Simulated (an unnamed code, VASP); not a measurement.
Two plane-wave programs on BN

```
CELL_PARAMETERS angstrom
2.52267 0.00000 0.00000
-1.26134 2.18470 0.00000
0.00000 0.00000 4.17442
ATOMIC_POSITIONS crystal
B 0.66667 0.33333 0.99971
B 0.33333 0.66667 0.49971
N 0.66667 0.33333 0.62529
N 0.33333 0.66667 0.12529
```

Alike in both runs: functional LDA; k mesh 12 × 12 × 6; occupations gaussian, width 0.02 eV; no spin polarisation.

The unnamed code relaxed the structure, and its values are those at the end. VASP's run is a single point on that final structure, the one shown.

```csv
,VASP,unnamed code
version,VASP 6.6.1,unnamed code
potentials or method,"VASP PAW LDA potentials, release 64 (B_h, N_h)","scalar-relativistic, plane waves, PAW"
plane-wave cutoff (eV),1330,420
valence electrons in the cell,16,16
```

```csv
,VASP,unnamed code,unnamed code less VASP
gap on the k mesh at the Fermi level (eV),4.91,4.92,+0.016
least direct gap on the mesh (eV),8.28,8.29,+0.003
pressure (GPa),0.9,0.0,-0.88
```

The unnamed code warns that its potentials were made for another functional, while VASP's fit it. LDA's correlation is that of Perdew and Zunger in VASP and of Perdew and Wang (1992) in the unnamed code.

How long it took:

- unnamed code: 2.4 s of wall time on 2 threads of an Intel Xeon 6975P-C (Granite Rapids), started by `dft run input.yaml --threads 2 --pin off --max-ram 6144MiB --backend cpu --events-out ev --progress --plain --runs-dir out`.

Each time is that of a single run on a shared host, so it is rough. The unnamed code's time covers its whole relaxation, of 4 steps. The unnamed code was a development build. These times show the scale of the cost.
